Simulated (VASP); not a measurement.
A run of VASP 6.6.1:

Contents of INCAR:

```
ALGO     = Normal         # electronic algorithm
EDIFF    = 1E-6           # SCF threshold, eV
ENCUT    = 520            # plane-wave cutoff, eV
GGA      = CA             # functional
ISIF     = 2              # what is computed and relaxed
ISMEAR   = 0              # smearing method
LASPH    = T              # aspherical terms in the spheres
LCHARG   = F              # write CHGCAR
LREAL    = F              # projectors in reciprocal space
LWAVE    = F              # write WAVECAR
NBANDS   = 7              # bands
NELM     = 100            # most SCF steps
PREC     = Accurate       # precision mode
SIGMA    = 0.15           # smearing width, eV
```

KPOINTS

```
k-points
0
Gamma
  18 18 18
```

POSCAR

```
Mg
1.0
   -1.6841262719      1.6841262719      1.8614027215
    1.6841262719     -1.6841262719      1.8614027215
    1.6841262719      1.6841262719     -1.8614027215
Mg
1
Direct
    0.0000000000      0.0000000000      0.0000000000
```

Potentials or basis: VASP PAW LDA potentials, release 64 (Mg).

The run is started by

```bash
$ cat potpaw_LDA.64/Mg/POTCAR > POTCAR
$ mpirun -np 1 vasp_std > vasp.out
```

Hardware: 1 thread of Intel Xeon 8481C (shared host).

Task: Estimate the wall time of this run.

Result: It took 12 s on 1 thread of Intel Xeon 8481C, with other jobs on the host, peak memory 0.19 GiB. Counts: scf iterations 9, k points 480.
